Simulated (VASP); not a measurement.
# BeSn6O16 (a cell with a defect) in VASP: single point with LDA

Aim: the single point of BeSn6O16 (a cell with a defect) with LDA.

All numbers are computed with VASP 6.6.1; they aren't measurements. Logs are shortened: lines on timing, memory, paths and dates and some standing lists are left out, and cuts for length are marked.

### 1 The cell of the first run

The cell holds a defect, 23 atoms: a = 6.827 Å, b = 6.827 Å, c = 6.476 Å, α = 90.00°, β = 90.00°, γ = 90.00°.

### 2 Single point, LDA

File INCAR:

```
ALGO = Normal
EDIFF = 1E-6
ENCUT = 520
GGA = CA
GGA_COMPAT = F
ISIF = 2
ISMEAR = -1
LASPH = T
LCHARG = F
LREAL = F
LWAVE = F
NBANDS = 108
NELECT = 186.0
NELM = 120
PREC = Accurate
SIGMA = 0.01
```

File KPOINTS:

```
Automatic mesh
0
Gamma
  1 1 1
  0.25 0.25 0.25
```

File POSCAR:

```
BeSn6O16
1.0
    4.8274600300      4.8274600300      0.0000000000
   -4.8274600300      4.8274600300      0.0000000000
    0.0000000000      0.0000000000      6.4759066900
Sn Be O
6 1 16
Direct
   -0.0077019700      0.4994677500      0.2429760300
    0.4982013300      0.0170318900      0.2442998300
   -0.0002269200      0.0253737300      0.0004149700
   -0.0083933100      0.4996872300      0.7572444200
    0.4986120800      0.0164628300      0.7568794300
   -0.0020910200     -0.0237635700      0.5004270000
    0.5987628400      0.3694985100      0.5009062700
   -0.0001231200      0.8126754200      0.2342984500
    0.5235197900      0.2949886300      0.2963881900
   -0.0076470600      0.1881441400      0.2723390300
    0.4806344900      0.7398501400      0.1150501600
    0.2935354500      0.0681425800      0.0002540100
    0.8016106500      0.4928868900      0.0004340600
    0.1809368200      0.4752515500     -0.0002309200
    0.7051755500      0.0443947300      0.0010053000
   -0.0025034600      0.8128568000      0.7668671100
    0.5252900300      0.2941522500      0.7052125100
   -0.0057399200      0.1880566600      0.7282864400
    0.4782005900      0.7399908000      0.8861426900
    0.3042615600     -0.0370590000      0.5009831000
    0.7839749900      0.5052820500      0.5006814200
    0.1644887900      0.5254787500      0.5000219700
    0.6908269300     -0.0551340900      0.5004926700
```

Potentials or basis: VASP PAW LDA potentials, release 64 (Sn_d, Be, O).

The run is started by

```sh
> cat potpaw_LDA.64/Sn_d/POTCAR potpaw_LDA.64/Be/POTCAR potpaw_LDA.64/O/POTCAR > POTCAR
> mpirun -np 1 vasp_std > vasp.out
```

OUTCAR:

```text
EDIFF = 1E-6
   ENCUT = 520
   GGA = CA
   ISIF = 2
   ISMEAR = -1
   LASPH = T
   LREAL = F
   NELECT = 186.0
   NELM = 120
   PREC = Accurate

 ion  position               nearest neighbor table
   1  0.992  0.499  0.243-  13 2.04  14 2.04  22 2.05  10 2.13   8 2.14  21 2.19   4 3.15   4 3.33
                             3 3.60   6 3.66
   2  0.498  0.017  0.244-   9 1.94  11 2.07  15 2.12  12 2.14  20 2.16  23 2.17   7 3.00   5 3.16
                             5 3.32   3 3.75
   3  1.000  0.025  0.000-  15 2.02  12 2.03  10 2.08  18 2.08  16 2.10   8 2.10   6 3.26   6 3.26
                             1 3.60   4 3.60   2 3.75   5 3.75
   4  0.992  0.500  0.757-  13 2.04  14 2.04  22 2.05  18 2.14  16 2.14  21 2.18   1 3.15   1 3.33
                             3 3.60   6 3.65
   5  0.499  0.016  0.757-  17 1.93  19 2.07  15 2.13  12 2.14  20 2.15  23 2.17   7 3.00   2 3.16
                             2 3.32   3 3.75
   6  0.998  0.976  0.500-   8 2.05  16 2.05  18 2.07  10 2.07  20 2.09  23 2.11   3 3.26   3 3.26
                             4 3.65   1 3.66
   7  0.599  0.369  0.501-  17 1.51   9 1.51  21 1.57   2 3.00   5 3.00
   8  1.000  0.813  0.234-   6 2.05   3 2.10   1 2.14
   9  0.524  0.295  0.296-   7 1.51   2 1.94
  10  0.992  0.188  0.272-   6 2.07   3 2.08   1 2.13
  11  0.481  0.740  0.115-  19 1.48   2 2.07
  12  0.294  0.068  0.000-   3 2.03   5 2.14   2 2.14
  13  0.802  0.493  0.000-   1 2.04   4 2.04
  14  0.181  0.475  1.000-   4 2.04   1 2.04
  15  0.705  0.044  0.001-   3 2.02   2 2.12   5 2.13
  16  0.997  0.813  0.767-   6 2.05   3 2.10   4 2.14
  17  0.525  0.294  0.705-   7 1.51   5 1.93
  18  0.994  0.188  0.728-   6 2.07   3 2.08   4 2.14
  19  0.478  0.740  0.886-  11 1.48   5 2.07
  20  0.304  0.963  0.501-   6 2.09   5 2.15   2 2.16
  21  0.784  0.505  0.501-   7 1.57   4 2.18   1 2.19
  22  0.164  0.525  0.500-   1 2.05   4 2.05
  23  0.691  0.945  0.500-   6 2.11   5 2.17   2 2.17

  LATTYP: Found a simple tetragonal cell.
 ALAT       =     6.8270594462
 C/A-ratio  =     0.9485645674

  Lattice vectors:

 A1 = (   4.8274600300,   4.8274600300,   0.0000000000)
 A2 = (  -4.8274600300,   4.8274600300,   0.0000000000)
 A3 = (   0.0000000000,   0.0000000000,   6.4759066900)

Analysis of symmetry for initial positions (statically):
=====================================================================
 Subroutine PRICEL returns:
 Original cell was already a primitive cell.

 Routine SETGRP: Setting up the symmetry group for a
 simple tetragonal supercell.

 Subroutine GETGRP returns: Found  1 space group operations
 (whereof  1 operations were pure point group operations)
 out of a pool of 16 trial point group operations.
[... 143 lines left out ...]
   ISYM   =      2    0-nonsym 1-usesym 2-fastsym
   POTIM  = 0.5000    time-step for ionic-motion
   TEBEG  =    0.0;   TEEND  =   0.0 temperature during run
   PSTRESS=    0.0 pullay stress
   NELECT =     186.0000    total number of electrons
   NUPDOWN=      -1.0000    fix difference up-down
   EMIN   =  10.00;   EMAX   =-10.00  energy-range for DOS
   EFERMI =   0.00;   METHOD = LEGACY
   ISMEAR =    -1;   SIGMA  =   0.01  broadening in eV -4-tet -1-fermi 0-gaus
   EFERMI_NEDOS =   21; number of points for ismear=-14 and -15
   IALGO  =     38    algorithm
   IMIX   =      4    mixing-type and parameters
     AMIX     =   0.40;   BMIX     =  1.00
     AMIX_MAG =   1.60;   BMIX_MAG =  1.00
  volume/ion in A,a.u.               =      13.12        88.56
  Fermi-wavevector in a.u.,A,eV,Ry     =   1.393124  2.632623 26.406119  1.940795
  Thomas-Fermi vector in A             =   2.516801
   LORBIT       =      0    0 simple, 1 ext, 2 COOP (PROOUT), +10 PAW based schemes
   GGA     = CA    functional components
   LHFCALC =     F    Hartree Fock is set to
   AEXX    =    0.0000 exact exchange contribution
   IVDW    =     0    specifies the selected vdW correction
   LEPSILON=     F    determine dielectric tensor
   LRPA    =     F    only Hartree local field effects (RPA)
 non-spin polarized calculation
  energy-cutoff  :      520.00
  volume of cell :      301.83
 maximum number of plane-waves:      8114
 NGX is ok and might be reduce to    50
   NGX = 25   NGY = 25   NGZ = 25

 number of electron     186.0000010 magnetization

 Free energy of the ion-electron system (eV)
  ---------------------------------------------------
  ext. energy  EPLUGINS =         0.00000000
  ---------------------------------------------------
  free energy    TOTEN  =      -135.03010746 eV

  energy without entropy =     -135.03010746  energy(sigma->0) =     -135.03010746

 E-fermi :   4.6171     XC(G=0): -10.9389

 val. band max:        4.3718514332   @ k =  -0.2500   0.2500   0.2500
 cond. band min:       6.0636613382   @ k =   0.2500  -0.2500   0.2500
 fundamental gap:      1.6918099050
 Fermi energy:         4.6171014871

 k-point     1 :       0.2500    0.2500    0.2500
  band No.  band energies     occupation
      1     -18.1885      2.00000
      2     -18.1312      2.00000
      3     -17.9624      2.00000
      4     -17.7349      2.00000
      5     -17.7027      2.00000
      6     -17.5888      2.00000
[... 421 lines left out ...]
    104      10.9389      0.00000
    105      11.2213      0.00000
 [bands above 105 left out]

------------------------ aborting loop because EDIFF is reached ----------------------------------------

  FORCE on cell =-STRESS in cart. coord.  units (eV):
  Direction    XX          YY          ZZ          XY          YZ          ZX
  --------------------------------------------------------------------------------------
  -------------------------------------------------------------------------------------
  Total       37.0832791     33.7240558     17.1876143     -3.4379124     -0.0283622      0.0131546
  in kB      196.8433562    179.0121178     91.2343183    -18.2489313     -0.1505506      0.0698265
  external PRESSURE =     155.6965974 kB  Pullay stress =       0.0000000 kB

 VOLUME and BASIS-vectors are now :
 -----------------------------------------------------------------------------
  energy-cutoff  :      520.00
  volume of cell :      301.83
      direct lattice vectors                 reciprocal lattice vectors
     4.827460030  4.827460030  0.000000000     0.103574136  0.103574136  0.000000000
    -4.827460030  4.827460030  0.000000000    -0.103574136  0.103574136  0.000000000
     0.000000000  0.000000000  6.475906690     0.000000000  0.000000000  0.154418531

 POSITION                                       TOTAL-FORCE (eV/Angst)
 -----------------------------------------------------------------------------------
      2.37912      7.20144      1.57349         0.009471      0.012716     -0.014334
      2.32283      2.48727      1.58206        -0.048945      0.070721     -0.076407
      4.70387      4.94886      0.00269        -0.006130     -0.018971      0.002909
      2.37472      7.19916      4.90384         0.040655      0.012806      0.008890
      2.32756      2.48650      4.90148        -0.048992      0.082308      0.085446
      0.10462      9.53011      3.24072        -0.004124      0.014254      0.005142
[... 15 lines left out ...]
     -1.74266      3.33079      3.23810        -0.291790     -0.336496      0.026616
     -1.22636      7.89624      3.24114        -0.138360      0.110715     -0.019052
 -----------------------------------------------------------------------------------
    total drift:                               -0.001066      0.003956      0.000128

  FREE ENERGIE OF THE ION-ELECTRON SYSTEM (eV)
  ---------------------------------------------------
  free  energy   TOTEN  =      -135.0301074636 eV

  energy  without entropy=     -135.0301074636  energy(sigma->0) =     -135.03010746
```

OSZICAR:

```text
N       E                     dE             d eps       ncg     rms          rms(c)
DAV:   1     0.329737304340E+04    0.32974E+04   -0.81409E+04   980   0.250E+03
DAV:   2     0.627213222387E+03   -0.26702E+04   -0.25690E+04   928   0.803E+02
DAV:   3    -0.880219403314E+02   -0.71524E+03   -0.69502E+03   952   0.307E+02
DAV:   4    -0.160900412246E+03   -0.72878E+02   -0.71830E+02  1056   0.109E+02
DAV:   5    -0.163258423704E+03   -0.23580E+01   -0.23421E+01  1048   0.206E+01    0.314E+01
DAV:   6    -0.135297660548E+03    0.27961E+02   -0.11432E+02  1448   0.857E+01    0.113E+01
DAV:   7    -0.135586566261E+03   -0.28891E+00   -0.14051E+01  1024   0.132E+01    0.684E+00
DAV:   8    -0.135156937161E+03    0.42963E+00   -0.24033E+00  1120   0.747E+00    0.208E+00
DAV:   9    -0.135031280797E+03    0.12566E+00   -0.28125E-01  1280   0.408E+00    0.674E-01
DAV:  10    -0.135031465363E+03   -0.18457E-03   -0.16992E-01  1088   0.171E+00    0.420E-01
DAV:  11    -0.135030322459E+03    0.11429E-02   -0.16520E-02  1000   0.669E-01    0.226E-01
DAV:  12    -0.135030108490E+03    0.21397E-03   -0.46091E-03  1112   0.301E-01    0.779E-02
DAV:  13    -0.135030100364E+03    0.81260E-05   -0.55269E-04  1216   0.128E-01    0.285E-02
DAV:  14    -0.135030111504E+03   -0.11140E-04   -0.11698E-04  1168   0.554E-02    0.192E-02
DAV:  15    -0.135030107232E+03    0.42720E-05   -0.25815E-05  1144   0.283E-02    0.635E-03
DAV:  16    -0.135030107464E+03   -0.23146E-06   -0.75867E-06   896   0.110E-02
   1 F= -.13503011E+03 E0= -.13503011E+03  d E =-.104972E-10
```

stdout:

```text
POSCAR found type information on POSCAR SnBeO
 POSCAR found :  3 types and      23 ions
 scaLAPACK will be used
 -----------------------------------------------------------------------------
|                                                                             |
|                                                                             |
|     You have a (more or less) 'large supercell' and for larger cells it     |
|     might be more efficient to use real-space projection operators.         |
|     Therefore, try LREAL= Auto in the INCAR file.                           |
|     Mind: For very accurate calculation, you might also keep the            |
|     reciprocal projection scheme (i.e. LREAL=.FALSE.).                      |
|                                                                             |
 -----------------------------------------------------------------------------

 LDA part: xc-table for (Slater(with rela. corr.)+CA(PZ))
 , standard interpolation
 POSCAR, INCAR and KPOINTS ok, starting setup
 FFT: planning ... GRIDC
 FFT: planning ... GRID_SOFT
 FFT: planning ... GRID
 WAVECAR not read
 entering main loop
 the old and the new charge density differ
 old charge density:   182.00000 new  186.00000
    0.314E+01
```

Run time: 3.2 min. Hardware: 1 thread of Intel Xeon (Emerald Rapids), shared host; peak memory 0.34 GiB.

What came out:

* Free energy: -135.0301 eV
* Largest force: 0.526 eV/Å

Forces on the atoms (eV/Å):
```
Sn   0.009  0.013 -0.014
Sn  -0.049  0.071 -0.076
Sn  -0.006 -0.019  0.003
Sn   0.041  0.013  0.009
Sn  -0.049  0.082  0.085
Sn  -0.004  0.014  0.005
Be  -0.013 -0.009 -0.041
O   -0.116  0.070  0.062
O    0.328 -0.158  0.259
O    0.096 -0.058 -0.060
O   -0.212  0.227 -0.424
O    0.112 -0.098  0.028
O    0.239  0.255  0.007
O   -0.325 -0.261  0.013
O    0.031 -0.085 -0.024
O   -0.066  0.081 -0.093
O    0.297 -0.160 -0.229
O    0.045 -0.086  0.075
O   -0.168  0.237  0.434
O   -0.051  0.097 -0.012
O    0.291 -0.002 -0.015
O   -0.292 -0.336  0.027
O   -0.138  0.111 -0.019
```

Caveat: the cell carries a net charge on a neutralising background, which shifts energy and pressure; the cell is charged against a uniform background, so pressure and absolute levels hang on convention; spin-orbit coupling is left out, which moves the levels of the heavy elements.
